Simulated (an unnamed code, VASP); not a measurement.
## Two plane-wave programs on Bi

The input INCAR:

```
ALGO = Fast
EDIFF = 1E-7
ENCUT = 520
GGA = PE
ISIF = 2
ISMEAR = 0
IVDW = 12
LASPH = T
LCHARG = F
LREAL = F
LWAVE = F
NBANDS = 14
NELM = 100
PREC = Accurate
SIGMA = 0.15
```

File KPOINTS:

```
k-points
0
Gamma
  18 18 18
```

File POSCAR:

```
Bi
1.0
   -1.9126840447      1.9126840447      2.2210087127
    1.9126840447     -1.9126840447      2.2210087127
    1.9126840447      1.9126840447     -2.2210087127
Bi
1
Direct
    0.0000000000      0.0000000000      0.0000000000
```

Input for the unnamed code:

```yaml
crystal:
  lattice:
    - [-1.9126840447, 1.9126840447, 2.2210087127]
    - [1.9126840447, -1.9126840447, 2.2210087127]
    - [1.9126840447, 1.9126840447, -2.2210087127]
  atoms:
    - { symbol: Bi, position: [0.0, 0.0, 0.0] }
basis:
  ecutwfc: 420
kpoints:
  mp_grid: { grid: [18, 18, 18] }
hamiltonian:
  xc: pbe
  dispersion: d3bj
scf:
  occupations: { method: gaussian, width: 0.15 }
output:
  forces: true
  stress: true
  eigenvalues: true
```

Alike in both runs: task single point; functional PBE; dispersion D3(BJ); k mesh 18 × 18 × 18; occupations gaussian, width 0.15 eV; no spin polarisation.

|  | VASP | unnamed code |
| --- | --- | --- |
| version | VASP 6.6.1 | unnamed code |
| potentials or method | VASP PAW PBE potentials, release 64 (Bi_d) | scalar-relativistic, plane waves, PAW |
| plane-wave cutoff (eV) | 520 | 420 |
| valence electrons in the cell | 15 | 15 |

```tsv
	VASP	unnamed code	unnamed code less VASP
gap on the k mesh at the Fermi level (eV)	none	none	-
pressure (GPa)	-3.6	-3.5	+0.04
traceless stress, the component that is largest in VASP (GPa)	-1.16	-1.17	-0.007
```

A gap of «none» marks a metal or a gap that the smearing closes.

Spin-orbit coupling is off throughout.

Run times:

|  | unnamed code | VASP |
| --- | --- | --- |
| wall time | 4.8 s | not given |
| run on | 1 thread | 1 core |
| processor | Intel Xeon 6975P-C (Granite Rapids) | AMD EPYC 9R45 (Zen 5) |
| launch command | `dft run input.yaml --threads 1 --pin off --max-ram 2048MiB --backend cpu --events-out ev --progress --plain --runs-dir out` | `mpirun -np 1 vasp_std > vasp.out` |

Each run was timed once on a host shared with other jobs, which can slow it. A time includes anything else that the run computed. The unnamed code was a development build.
